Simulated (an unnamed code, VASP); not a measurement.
# AlNi3: VASP beside the unnamed code

INCAR

```
PREC     = Accurate       # precision mode
ENCUT    = 520            # plane-wave cutoff, eV
EDIFF    = 1E-6           # SCF threshold, eV
ISMEAR   = 0              # smearing method
SIGMA    = 0.15           # smearing width, eV
LREAL    = False          # projectors in reciprocal space
LASPH    = True           # aspherical terms in the spheres
NELM     = 100            # most SCF steps
ALGO     = Fast           # electronic algorithm
ISIF     = 2              # what is computed and relaxed
LWAVE    = False          # write WAVECAR
LCHARG   = False          # write CHGCAR
GGA      = PE             # functional
NBANDS   = 24             # bands
```

The input KPOINTS:

```
regular mesh
0
Gamma
  14 14 14
```

The input POSCAR:

```
AlNi3
1.0
    0.2277977507      2.8766088054      2.8766088054
    2.8766088054      0.2277977507      2.8766088054
    2.8766088054      2.8766088054      0.2277977507
Al Ni
1 3
Direct
    0.5000000000      0.5000000000      0.5000000000
    0.2500000000      0.2500000000      0.2500000000
    0.0000000000      0.0000000000      0.0000000000
    0.7500000000      0.7500000000      0.7500000000
```

Input for the unnamed code:

```yaml
crystal:
  lattice:
    - [0.2277977507, 2.8766088054, 2.8766088054]
    - [2.8766088054, 0.2277977507, 2.8766088054]
    - [2.8766088054, 2.8766088054, 0.2277977507]
  atoms:
    - { symbol: Al, position: [0.5, 0.5, 0.5] }
    - { symbol: Ni, position: [0.25, 0.25, 0.25] }
    - { symbol: Ni, position: [0.0, 0.0, 0.0] }
    - { symbol: Ni, position: [0.75, 0.75, 0.75] }
basis:
  ecutwfc: 520.0
kpoints:
  mp_grid: { grid: [14, 14, 14] }
hamiltonian:
  xc: pbe
  pseudopotentials: { kind: paw, paw: { folder: soft_1 } }
scf:
  occupations: { method: gaussian, width: 0.15 }
output:
  forces: true
  stress: true
  eigenvalues: true
```

Alike in both runs: task single point; functional PBE; k mesh 14 × 14 × 14; occupations gaussian, width 0.15 eV; no spin polarisation.

|  | VASP | unnamed code |
| --- | --- | --- |
| version | VASP 6.6.1 | unnamed code |
| potentials or method | VASP PAW PBE potentials, release 64 (Al, Ni) | scalar-relativistic, plane waves, PAW |
| plane-wave cutoff (eV) | 520 | 520 |
| valence electrons in the cell | 33 | 57 |

```tsv
	VASP	unnamed code	unnamed code less VASP
gap on the k mesh at the Fermi level (eV)	none	none	-
pressure (GPa)	21.4	21.5	+0.08
traceless stress, the component that is largest in VASP (GPa)	-11.32	-11.42	-0.097
rms of the force components (eV/Å)	0.067	0.072	+0.0047
```

Atom by atom the forces differ by 0.005 eV/Å (rms over components). A gap of «none» marks a metal or a gap that the smearing closes. VASP's potentials hold 33 valence electrons a cell and the unnamed code's 57, so a difference there can come from the potentials and not from the codes.

Cost of the runs:

|  | VASP | unnamed code |
| --- | --- | --- |
| wall time | not given | 16 s |
| run on | 1 core | 4 threads |
| processor | Intel Xeon 8259CL | Arm Neoverse N1 |
| launch command | `mpirun -np 1 vasp_std > vasp.out` | `dft run input.yaml --threads 4 --pin off --max-ram 8192MiB --backend cpu --events-out ev --progress --plain --runs-dir out` |

Each time is that of a single run on a host shared with other jobs, which can slow it. A time includes anything else that the run computed. The unnamed code was a development build. These times show the scale of the cost.
